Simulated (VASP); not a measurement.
Crystal: Si3Ge2Pt.

```
Si Ge Pt
1.0
     5.29203    0.00000    0.00000
    -2.64602    4.58303    0.00000
     0.00000    0.00000    4.12305
Si Ge Pt
3 2 1
Cartesian
  2.6460 0.0000 2.0615
  -1.3230 2.2915 2.0615
  1.3230 2.2915 2.0615
  0.0000 3.0554 0.0000
  2.6460 1.5277 0.0000
  0.0000 0.0000 0.0000
```

The cell was generated, and may not be a known phase.

```yaml
Program: VASP 6.6.1
Task: relaxation of cell and atoms
Functional: PBE
Potentials_or_basis: VASP PAW PBE potentials, release 64 (Si, Ge_d, Pt)
Cutoff: 500 eV
k_mesh: 6 × 6 × 4
Occupations: gaussian, width 0.1 eV
Spin: no spin polarisation
```

At the start: pressure 6.4 GPa; volume 16.67 Å³/atom.

How do energy, volume and symmetry change on relaxing?

Over 11 steps the energy falls by 273.9 meV/atom and the volume is 18.40 Å³/atom (+10.4 %); space group P6/mmm (No. 191, to 0.1 Å) before and after.

The path:
```tsv
step	energy change (eV)	largest force (eV/Å)	pressure (GPa)	volume (Å³)
1	0.0000	0.0000	6.39	100.00
2	-0.2950	0.0000	-1.49	109.89
3	-0.3021	0.0000	-2.93	112.06
4	-0.5156	0.0000	-5.32	114.78
5	-0.9170	0.0000	-9.24	121.90
6	-1.1671	0.0000	-8.06	119.39
7	-1.4350	0.0000	-5.39	115.39
8	-1.4614	0.0000	6.10	106.74
9	-1.5956	0.0000	-2.44	112.56
10	-1.6391	0.0000	1.09	109.69
11	-1.6435	0.0000	0.14	110.38
```

Final structure:
```xyz
6
Lattice="4.7394 0.0000 0.0000 -2.3697 4.1044 0.0000 0.0000 0.0000 5.6744" Properties=species:S:1:pos:R:3 pbc="T T T"
Si    2.3697    0.0000    2.8372
Si   -1.1848    2.0522    2.8372
Si    1.1848    2.0522    2.8372
Ge    0.0000    2.7363    0.0000
Ge    2.3697    1.3681    0.0000
Pt    0.0000    0.0000    0.0000
```

Caveat: the k points lie up to 0.28 Å⁻¹ apart in the final cell, too coarse for converged energies and pressures of a metal; a cell axis changed by over 15 % at a fixed basis, so the end point is rough.

The PBE cell relaxation behind this (6 atoms in its input) needed 6 min on one MPI rank of Intel Xeon 8481C. Launch command: `mpirun -np 1 vasp_std > vasp.out`. The host was shared, so the time is rough.
